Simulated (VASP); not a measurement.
# Co (P6_3/mmc) in VASP: further runs

The runs below take Co through single point, with PBE.

Program: VASP 6.6.1. These are calculated values, not measurements. Logs are shortened: lines on timing, memory, paths and dates and some standing lists are left out, and cuts for length are marked.

## 1. The cell of the first run

It takes space group P6_3/mmc (No. 194, hexagonal). Conventional cell: a = 2.468 Å, b = 2.468 Å, c = 4.008 Å, α = 90.00°, β = 90.00°, γ = 120.00°. Co (site symmetry -6m2) has 12 Co at 2.46 to 2.47 Å within 3.2 Å.

## 2. Single point, PBE, collinear spin, ferromagnetic start (10.57 Å³/atom)

The input, INCAR:

```
SYSTEM = Co
PREC     = Accurate       ! precision mode
ENCUT    = 520            ! plane-wave cutoff, eV
EDIFF    = 1E-6           ! SCF threshold, eV
ISMEAR   = -1             ! smearing method
SIGMA    = 0.05           ! smearing width, eV
LREAL    = .False.        ! projectors in reciprocal space
LASPH    = .True.         ! aspherical terms in the spheres
NELM     = 150            ! most SCF steps
ALGO     = Normal         ! electronic algorithm
ISIF     = 2              ! what is computed and relaxed
LWAVE    = .False.        ! write WAVECAR
LCHARG   = .False.        ! write CHGCAR
ISPIN    = 2              ! spin polarisation
MAGMOM   = 2 2            ! initial moments
LORBIT   = 11             ! projections on sites
LMAXMIX  = 4              ! l up to which the mixer works
GGA      = PE             ! functional
NBANDS   = 20             ! bands
```

The input, KPOINTS:

```
Automatic mesh
0
Gamma
  19 19 10
  0 0 0
```

The input, POSCAR:

```
Co
1.0
    2.4680156958      0.0000000000      0.0000000000
   -1.2340078479      2.1373642896      0.0000000000
    0.0000000000      0.0000000000      4.0081971921
Co
2
Direct
    0.3333333333      0.6666666667      0.2500000000
    0.6666666667      0.3333333333      0.7500000000
```

Potentials or basis: VASP PAW PBE potentials, release 64 (Co).

Launch:

```bash
$ cat potpaw_PBE.64/Co/POTCAR > POTCAR
$ mpirun -np 1 vasp_std > vasp.out
```

OUTCAR:

```text
SYSTEM = Co
   PREC = Accurate
   ENCUT = 520
   EDIFF = 1E-6
   ISMEAR = -1
   LREAL = .False.
   LASPH = .True.
   NELM = 150
   ISIF = 2
   ISPIN = 2
   LORBIT = 11
   GGA = PE

 ion  position               nearest neighbor table
   1  0.333  0.667  0.250-   2 2.46   2 2.46   2 2.46   2 2.46   2 2.46   2 2.46
   2  0.667  0.333  0.750-   1 2.46   1 2.46   1 2.46   1 2.46   1 2.46   1 2.46

  LATTYP: Found a hexagonal cell.
 ALAT       =     2.4680156958
 C/A-ratio  =     1.6240566050

  Lattice vectors:

 A1 = (   2.4680156958,   0.0000000000,   0.0000000000)
 A2 = (  -1.2340078479,   2.1373642896,   0.0000000000)
 A3 = (   0.0000000000,   0.0000000000,   4.0081971921)

Analysis of symmetry for initial positions (statically):
=====================================================================
 Subroutine PRICEL returns:
 Original cell was already a primitive cell.

 Routine SETGRP: Setting up the symmetry group for a
 hexagonal supercell.

 Subroutine GETGRP returns: Found 24 space group operations
 (whereof 12 operations were pure point group operations)
 out of a pool of 24 trial point group operations.

The static configuration has the point symmetry D_3d.
 The point group associated with its full space group is D_6h.

Analysis of symmetry for dynamics (positions and initial velocities):
=====================================================================
 Subroutine PRICEL returns:
 Original cell was already a primitive cell.

 Routine SETGRP: Setting up the symmetry group for a
 hexagonal supercell.

 Subroutine GETGRP returns: Found 24 space group operations
 (whereof 12 operations were pure point group operations)
 out of a pool of 24 trial point group operations.

The dynamic configuration has the point symmetry D_3d.
 The point group associated with its full space group is D_6h.

Analysis of structural, dynamic, and magnetic symmetry:
=====================================================================
 Subroutine PRICEL returns:
 Original cell was already a primitive cell.

 Routine SETGRP: Setting up the symmetry group for a
 hexagonal supercell.

 Subroutine GETGRP returns: Found 24 space group operations
 (whereof 12 operations were pure point group operations)
 out of a pool of 24 trial point group operations.

The overall configuration has the point symmetry D_3d.
 The point group associated with its full space group is D_6h.

 Subroutine INISYM returns: Found 24 space group operations
 (whereof 12 operations are pure point group operations),
 and found     1 'primitive' translations

----------------------------------------------------------------------------------------

                                     Primitive cell

  volume of cell :      21.1434

  direct lattice vectors                    reciprocal lattice vectors
     2.468015696  0.000000000  0.000000000     0.405183809  0.233932981  0.000000000
    -1.234007848  2.137364290  0.000000000     0.000000000  0.467865962  0.000000000
     0.000000000  0.000000000  4.008197192     0.000000000  0.000000000  0.249488723

  length of vectors
     2.468015696  2.468015696  4.008197192     0.467865962  0.467865962  0.249488723

  position of ions in fractional coordinates (direct lattice)
     0.333333333  0.666666667  0.250000000
     0.666666667  0.333333333  0.750000000

  ion indices of the primitive-cell ions
   primitive index   ion index
                 1           1
                 2           2

----------------------------------------------------------------------------------------

 KPOINTS: Automatic mesh

Automatic generation of k-mesh.
 Grid dimensions read from file:
 generate k-points for:   19   19   10

 Generating k-lattice:

  Cartesian coordinates                     Fractional coordinates (reciprocal lattice)
     0.021325464  0.012312262  0.000000000     0.052631579  0.000000000  0.000000000
     0.000000000  0.024624524  0.000000000     0.000000000  0.052631579  0.000000000
     0.000000000  0.000000000  0.024948872     0.000000000  0.000000000  0.100000000

  Length of vectors
     0.024624524  0.024624524  0.024948872

  Shift w.r.t. Gamma in fractional coordinates (k-lattice)
     0.000000000  0.000000000  0.000000000

 Subroutine IBZKPT returns following result:
 ===========================================

 Found    240 irreducible k-points:

 Following reciprocal coordinates:
            Coordinates               Weight
  0.000000  0.000000  0.000000      1.000000
  0.052632  0.000000  0.000000      6.000000
  0.105263  0.000000  0.000000      6.000000
  0.157895 -0.000000  0.000000      6.000000
  0.210526  0.000000  0.000000      6.000000
  0.263158  0.000000  0.000000      6.000000
[... 16 lines left out ...]
  0.263158  0.105263  0.000000     12.000000
  0.315789  0.105263  0.000000     12.000000
 [... further k-points ...]
   k-points           NKPTS =    240   k-points in BZ     NKDIM =    240   number of bands    NBANDS=     20
[... 57 lines left out ...]
  ---------------------------------------------------
  ext. energy  EPLUGINS =         0.00000000
  ---------------------------------------------------
  free energy    TOTEN  =       -14.06917022 eV

  energy without entropy =      -14.05429355  energy(sigma->0) =      -14.06173189

 E-fermi :  10.6246     XC(G=0): -13.5567

 val. band max:       10.6241959979   @ k =   0.2105   0.1579   0.4000
 cond. band min:      10.6263217274   @ k =   0.1053   0.0000   0.2000
 fundamental gap:      0.0021257295
 Fermi energy:        10.6246318670

 spin component 1

 k-point     1 :       0.0000    0.0000    0.0000
  band No.  band energies     occupation
      1       1.5674      1.00000
      2       5.3785      1.00000
      3       7.9674      1.00000
      4       8.0133      1.00000
      5       8.0133      1.00000
      6       8.3339      1.00000
[... 12 lines left out ...]
     19      37.0597      0.00000
     20      37.0597      0.00000

 k-point     2 :       0.0526    0.0000    0.0000
  band No.  band energies     occupation
      1       1.6672      1.00000
      2       5.4401      1.00000
      3       7.8529      1.00000
      4       8.0608      1.00000
      5       8.1145      1.00000
      6       8.3099      1.00000
[... 12 lines left out ...]
     19      38.3859      0.00000
     20      38.8760      0.00000
[... 465 lines left out ...]
      3       6.5723      1.00000
      4       7.1658      1.00000
      5       7.8974      1.00000
      6       8.1127      1.00000
[... 12 lines left out ...]
     19      35.0057      0.00000
     20      36.4915      0.00000

 k-point    24 :       0.3158    0.1053    0.0000
  band No.  band energies     occupation
      1       5.4091      1.00000
      2       6.1762      1.00000
      3       6.3418      1.00000
      4       7.3386      1.00000
      5       7.8319      1.00000
      6       8.2300      1.00000
[... 12 lines left out ...]
     19      34.4020      0.00000
     20      36.1166      0.00000

 [... further k-points ...]

 spin component 2

 k-point     1 :       0.0000    0.0000    0.0000
  band No.  band energies     occupation
      1       1.5644      1.00000
      2       6.3007      1.00000
      3       9.5672      1.00000
      4       9.6206      1.00000
      5       9.6206      1.00000
      6       9.9944      1.00000
[... 12 lines left out ...]
     19      37.3493      0.00000
     20      37.3493      0.00000

 k-point     2 :       0.0526    0.0000    0.0000
  band No.  band energies     occupation
      1       1.6645      1.00000
      2       6.3701      1.00000
      3       9.4321      1.00000
      4       9.6727      1.00000
      5       9.7350      1.00000
      6       9.9633      1.00000
[... 12 lines left out ...]
     19      38.6861      0.00000
     20      39.1081      0.00000
[... 465 lines left out ...]
      3       7.7264      1.00000
      4       8.3707      1.00000
      5       9.4783      1.00000
      6       9.6183      1.00000
[... 12 lines left out ...]
     19      35.3206      0.00000
     20      36.8432      0.00000

 k-point    24 :       0.3158    0.1053    0.0000
  band No.  band energies     occupation
      1       5.7592      1.00000
      2       7.4085      1.00000
      3       7.5230      1.00000
      4       8.3870      1.00000
      5       9.3994      1.00000
      6       9.7650      1.00000
[... 12 lines left out ...]
     19      34.7258      0.00000
     20      36.4674      0.00000

 [... further k-points ...]

------------------------ aborting loop because EDIFF is reached ----------------------------------------

  FORCE on cell =-STRESS in cart. coord.  units (eV):
  Direction    XX          YY          ZZ          XY          YZ          ZX
  --------------------------------------------------------------------------------------
  -------------------------------------------------------------------------------------
  Total        0.7641578      0.7641578      0.5415048      0.0000000      0.0000000      0.0000000
  in kB       57.9052703     57.9052703     41.0333824      0.0000000      0.0000000      0.0000000
  external PRESSURE =      52.2813077 kB  Pullay stress =       0.0000000 kB

 VOLUME and BASIS-vectors are now :
 -----------------------------------------------------------------------------
  energy-cutoff  :      520.00
  volume of cell :       21.14
      direct lattice vectors                 reciprocal lattice vectors
     2.468015696  0.000000000  0.000000000     0.405183809  0.233932981  0.000000000
    -1.234007848  2.137364290  0.000000000     0.000000000  0.467865962  0.000000000
     0.000000000  0.000000000  4.008197192     0.000000000  0.000000000  0.249488723

 POSITION                                       TOTAL-FORCE (eV/Angst)
 -----------------------------------------------------------------------------------
     -0.00000      1.42491      1.00205         0.000000     -0.000000      0.000000
      1.23401      0.71245      3.00615        -0.000000      0.000000      0.000000
 -----------------------------------------------------------------------------------
    total drift:                               -0.000000      0.000000     -0.000000

  FREE ENERGIE OF THE ION-ELECTRON SYSTEM (eV)
  ---------------------------------------------------
  free  energy   TOTEN  =       -14.0691702250 eV

  energy  without entropy=      -14.0542935505  energy(sigma->0) =      -14.06173189

 total charge

# of ion       s       p       d       tot
------------------------------------------
    1        0.500   0.544   7.281   8.325
    2        0.500   0.544   7.281   8.325
--------------------------------------------------
tot          0.999   1.088  14.562  16.650

 magnetization (x)

# of ion       s       p       d       tot
------------------------------------------
    1       -0.015  -0.055   1.668   1.598
    2       -0.015  -0.055   1.668   1.598
--------------------------------------------------
tot         -0.031  -0.110   3.336   3.195
```

Wall time 2.3 min (1 thread of Intel Xeon 6975P-C (Granite Rapids), shared host); peak memory 0.24 GiB.

Results:

* Free energy: -14.0692 eV
* Pressure: 5.2 GPa
* Net moment: 3.17 μB per cell
* Site moments: Co +1.60 μB
* Valence electrons inside the program's atomic spheres: Co 8.32

Stress tensor (GPa, compression positive):
```
5.79 0.00 0.00
0.00 5.79 0.00
0.00 0.00 4.10
```

Caveat: the cell stands under pressure.

## 3. Single point, PBE, collinear spin, ferromagnetic start (10.90 Å³/atom)

This run uses another cell than the first one, of 10.90 Å³/atom.

The input, INCAR:

```
SYSTEM = Co
ALGO     = Normal         ! electronic algorithm
EDIFF    = 1E-6           ! SCF threshold, eV
ENCUT    = 520            ! plane-wave cutoff, eV
GGA      = PE             ! functional
ISIF     = 2              ! what is computed and relaxed
ISMEAR   = -1             ! smearing method
ISPIN    = 2              ! spin polarisation
LASPH    = .TRUE.         ! aspherical terms in the spheres
LCHARG   = .TRUE.         ! write CHGCAR
LELF     = .TRUE.         ! ELF
LMAXMIX  = 4              ! l up to which the mixer works
LORBIT   = 11             ! projections on sites
LREAL    = .FALSE.        ! projectors in reciprocal space
LVHAR    = .TRUE.       
LWAVE    = .FALSE.        ! write WAVECAR
MAGMOM   = 2 2            ! initial moments
NBANDS   = 20             ! bands
NELM     = 150            ! most SCF steps
PREC     = Accurate       ! precision mode
SIGMA    = 0.05           ! smearing width, eV
```

The input, KPOINTS:

```
k-points
0
G
  19 19 10
  0 0 0
```

The input, POSCAR:

```
Co
1.0
    2.4935546764      0.0000000000      0.0000000000
   -1.2467773382      2.1594816955      0.0000000000
    0.0000000000      0.0000000000      4.0496739422
Co
2
Direct
    0.3333333333      0.6666666667      0.2500000000
    0.6666666667      0.3333333333      0.7500000000
```

Potentials or basis: VASP PAW PBE potentials, release 64 (Co).

Launch:

```bash
$ cat potpaw_PBE.64/Co/POTCAR > POTCAR
$ mpirun -np 1 vasp_std > vasp.out
```

Run time: 2.5 min. Hardware: 1 thread of Intel Xeon 6975P-C (Granite Rapids), shared host; peak memory 0.25 GiB.

It converged, with:

| Item | Value |
| --- | --- |
| Free energy | -14.0765 eV |
| Pressure | -1.5 GPa |
| Net moment | 3.22 μB per cell |
| Site moments | Co +1.63 μB |
| Valence electrons inside the program's atomic spheres | Co 8.26 |

Stress tensor (GPa, compression positive):
```
-0.93  0.00  0.00
 0.00 -0.93  0.00
 0.00  0.00 -2.55
```

Levels at points of the mesh, in eV from the Fermi level:
Spin up:
| k point | band 8 | band 9 | band 10 | band 11 | band 12 | band 13 | band 14 | band 15 |
| --- | --- | --- | --- | --- | --- | --- | --- | --- |
| (0.00, 0.00, 0.00) | -1.92 | -1.92 | -0.84 | -0.84 | -0.12 | 6.25 | 21.99 | 24.54 |
| (0.00, 0.00, 0.50) | -2.64 | -1.15 | -1.15 | -1.15 | -1.15 | 14.86 | 14.86 | 22.71 |
Spin down:
```tsv
k point	band 3	band 4	band 5	band 6	band 7	band 8	band 9	band 10	band 11	band 12
(0.00, 0.00, 0.00)	-0.99	-0.94	-0.94	-0.58	-0.58	-0.19	-0.14	-0.14	1.05	1.05
(0.00, 0.00, 0.50)	-1.53	-1.53	-1.00	-1.00	-1.00	-1.00	0.71	0.71	0.71	0.71
```

## 4. Single point, PBE, collinear spin, ferromagnetic start (11.58 Å³/atom)

This run uses another cell than the first one, of 11.58 Å³/atom.

The input, INCAR:

```
  PREC = Accurate
  ENCUT = 520
  EDIFF = 1E-6
  ISMEAR = -1
  SIGMA = 0.05
  LREAL = False
  LASPH = True
  NELM = 150
  ALGO = Normal
  ISIF = 2
  LWAVE = False
  LCHARG = False
  ISPIN = 2
  MAGMOM = 2 2
  LORBIT = 11
  LMAXMIX = 4
  GGA = PE
  NBANDS = 20
```

The input, KPOINTS:

```
regular mesh
0
Gamma
  19 19 10
```

The input, POSCAR:

```
Co
1.0
    2.5439430942      0.0000000000      0.0000000000
   -1.2719715471      2.2031193454      0.0000000000
    0.0000000000      0.0000000000      4.1315075849
Co
2
Direct
    0.3333333333      0.6666666667      0.2500000000
    0.6666666667      0.3333333333      0.7500000000
```

Launch:

```bash
$ cat potpaw_PBE.64/Co/POTCAR > POTCAR
$ mpirun -np 1 vasp_std > vasp.out
```

Run time: 2.6 min. Hardware: 1 thread of Intel Xeon 6975P-C (Granite Rapids), shared host; peak memory 0.26 GiB.

It converged, with:

- Free energy: -14.0171 eV
- Pressure: -12.1 GPa
- Net moment: 3.31 μB per cell
- Site moments: Co +1.69 μB
- Valence electrons inside the program's atomic spheres: Co 8.15

Stress tensor (GPa, compression positive):
```
-11.72   0.00   0.00
  0.00 -11.72   0.00
  0.00   0.00 -12.82
```

Levels at points of the mesh, in eV from the Fermi level:
Spin up:
```tsv
k point	band 9	band 10	band 11	band 12	band 13	band 14
(0.00, 0.00, 0.00)	-1.93	-0.95	-0.95	-0.08	5.73	21.48
(0.00, 0.00, 0.50)	-1.23	-1.23	-1.23	-1.23	14.18	14.18
```
Spin down:
```csv
k point,band 3,band 4,band 5,band 6,band 7,band 8,band 9,band 10,band 11,band 12
"(0.00, 0.00, 0.00)",-0.89,-0.83,-0.83,-0.51,-0.51,-0.17,-0.10,-0.10,0.99,0.99
"(0.00, 0.00, 0.50)",-1.39,-1.39,-0.89,-0.89,-0.89,-0.89,0.68,0.68,0.68,0.68
```

Caveat: the cell stands under tension.

## 5. Single point, PBE

This run uses another cell than the first one, of 11.24 Å³/atom.

The input, INCAR:

```
SYSTEM = Co
PREC = Accurate
ENCUT = 520
EDIFF = 1E-6
ISMEAR = -1
SIGMA = 0.05
LREAL = .FALSE.
LASPH = .TRUE.
NELM = 80
ALGO = Normal
ISIF = 2
LWAVE = .FALSE.
LCHARG = .FALSE.
GGA = PE
NBANDS = 16
```

The input, KPOINTS:

```
Automatic mesh
0
G
  19 19 10
  0 0 0
```

The input, POSCAR:

```
Co
1.0
    2.5190008694      0.0000000000      0.0000000000
   -1.2595004347      2.1815187451      0.0000000000
    0.0000000000      0.0000000000      4.0910000000
Co
2
Direct
    0.3333333333      0.6666666667      0.2500000000
    0.6666666667      0.3333333333      0.7500000000
```

Launch:

```bash
$ cat potpaw_PBE.64/Co/POTCAR > POTCAR
$ mpirun -np 1 vasp_std > vasp.out
```

Wall time 36 s (1 thread of Intel Xeon 6975P-C (Granite Rapids), shared host); peak memory 0.19 GiB.

The run converged. Its results:

| Quantity | Value |
| --- | --- |
| Free energy | -13.5469 eV |
| Pressure | -17.7 GPa |
| Band gap on the k mesh | zero (bands 9 and 10 overlap by 1.32 eV) |

Stress tensor (GPa, compression positive):
```
-17.05   0.00   0.00
  0.00 -17.05   0.00
  0.00   0.00 -18.96
```

Levels at points of the mesh, in eV from the Fermi level:
| k point | band 6 | band 7 | band 8 | band 9 | band 10 | band 11 | band 12 | band 13 |
| --- | --- | --- | --- | --- | --- | --- | --- | --- |
| (0.00, 0.00, 0.00) | -1.35 | -1.35 | -0.99 | -0.99 | -0.02 | 0.09 | 0.09 | 6.54 |
| (0.00, 0.00, 0.50) | -1.73 | -1.73 | -1.73 | -0.22 | -0.22 | -0.22 | -0.22 | 14.79 |

Caveat: the cell stands under tension; the run has no spin polarisation.

## 6. Overview

| spin | cell | gap on the mesh (eV) | pressure (GPa) | moment (μB) |
| --- | --- | --- | --- | --- |
| collinear, ferromagnetic start | a = 2.468, b = 2.468, c = 4.008 Å, angles 90.0, 90.0, 120.0°, 2 atoms | none | 5.2 | 3.17 |
| collinear, ferromagnetic start | a = 2.494, b = 2.494, c = 4.050 Å, angles 90.0, 90.0, 120.0°, 2 atoms | none | -1.5 | 3.22 |
| collinear, ferromagnetic start | a = 2.544, b = 2.544, c = 4.132 Å, angles 90.0, 90.0, 120.0°, 2 atoms | none | -12.1 | 3.31 |
| off | a = 2.519, b = 2.519, c = 4.091 Å, angles 90.0, 90.0, 120.0°, 2 atoms | none | -17.7 | - |

Alike in all rows: task single point; level PBE; potentials or basis VASP PAW PBE potentials, release 64 (Co); k mesh 19 × 19 × 10; cutoff (eV) 520; smearing fermi-dirac 0.05 eV.

Caveats: the cell stands under tension (at least some runs); the cell stands under pressure (at least some runs).

Absolute energies hang on the potentials; compare differences alone.
